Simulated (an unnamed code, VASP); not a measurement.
# BaTiO3 in VASP and in the unnamed code

File POSCAR:

```
BaTiO3
1.0
    3.8912737025      0.0000000000      0.0000000000
    0.0000000000      3.8912737025      0.0000000000
    0.0000000000      0.0000000000      4.0282820830
Ba Ti O
1 1 3
Direct
    0.0000000000      0.0000000000     -0.0043576223
    0.5000000000      0.5000000000      0.4775257951
    0.5000000000      0.5000000000      0.0345450507
    0.5000000000      0.0000000000      0.5176433883
    0.0000000000      0.5000000000      0.5176433883
```

File INCAR.step1:

```
SYSTEM = BaTiO3
PREC = Accurate
ENCUT = 1480
ISMEAR = 0
SIGMA = 0.01
LREAL = .FALSE.
LASPH = .TRUE.
NELM = 120
NBANDS = 28
GGA = PE
ALGO = Normal
EDIFF = 1E-5
LWAVE = .TRUE.
LCHARG = .FALSE.
GGA_COMPAT = .FALSE.
```

The input INCAR.step2:

```
SYSTEM = BaTiO3
PREC = Accurate
ENCUT = 1480
EDIFF = 1E-6
ISMEAR = 0
SIGMA = 0.01
LREAL = .FALSE.
LASPH = .TRUE.
NELM = 120
ALGO = Normal
ISIF = 2
LWAVE = .FALSE.
LCHARG = .FALSE.
METAGGA = R2SCAN
LMIXTAU = .TRUE.
NBANDS = 28
ISTART = 1
GGA_COMPAT = .FALSE.
```

File KPOINTS:

```
Automatic mesh
0
G
  6 6 6
  0 0 0
```

Input for the unnamed code:

```yaml
crystal:
  lattice:
    - [3.8912737025, 0.0, 0.0]
    - [0.0, 3.8912737025, 0.0]
    - [0.0, 0.0, 4.028282083]
  atoms:
    - { symbol: Ba, position: [0.0, 0.0, -0.0043576223] }
    - { symbol: Ti, position: [0.5, 0.5, 0.4775257951] }
    - { symbol: O, position: [0.5, 0.5, 0.0345450507] }
    - { symbol: O, position: [0.5, 0.0, 0.5176433883] }
    - { symbol: O, position: [0.0, 0.5, 0.5176433883] }
kpoints:
  mp_grid: { grid: [6, 6, 6] }
hamiltonian:
  xc: r2scan
scf:
  occupations: { method: fixed }
  n_extra_bands: 5
output:
  forces: true
  stress: true
  eigenvalues: true
```

Alike in both runs: task single point; functional r2SCAN; k mesh 6 × 6 × 6; no spin polarisation.

```csv
,VASP,unnamed code
version,VASP 6.6.1,unnamed code
potentials or method,"VASP PAW PBE potentials, release 64 (Ba_sv, Ti_sv, O_h)","plane waves, PAW"
plane-wave cutoff (eV),1480,500
occupations,"gaussian, width 0.01 eV",fixed
valence electrons in the cell,40,40
```

```tsv
	VASP	unnamed code	unnamed code less VASP
gap on the k mesh at the Fermi level (eV)	2.37	2.38	+0.016
pressure (GPa)	14.7	12.4	-2.33
traceless stress, the component that is largest in VASP (GPa)	-0.13	-0.15	-0.024
rms of the force components (eV/Å)	0.313	0.265	-0.0482
```

VASP's potentials were made for PBE, not for r2SCAN. Atom by atom the forces differ by 0.050 eV/Å (rms over components).

Spin-orbit coupling is off throughout.

Time and hardware:

|  | VASP | unnamed code |
| --- | --- | --- |
| wall time | not given | 8.3 s |
| run on | 1 core | 2 threads |
| processor | Intel Xeon Platinum 8488C (Sapphire Rapids) | Arm Neoverse V1 |
| launch command | `mpirun -np 1 vasp_std > vasp.out` | `dft run input.yaml --threads 2 --pin off --max-ram 3686MiB --backend cpu --events-out ev --progress --plain --runs-dir out` |

Each run was timed once on a shared host, so it is rough. A time includes anything else that the run computed. The unnamed code was a development build.
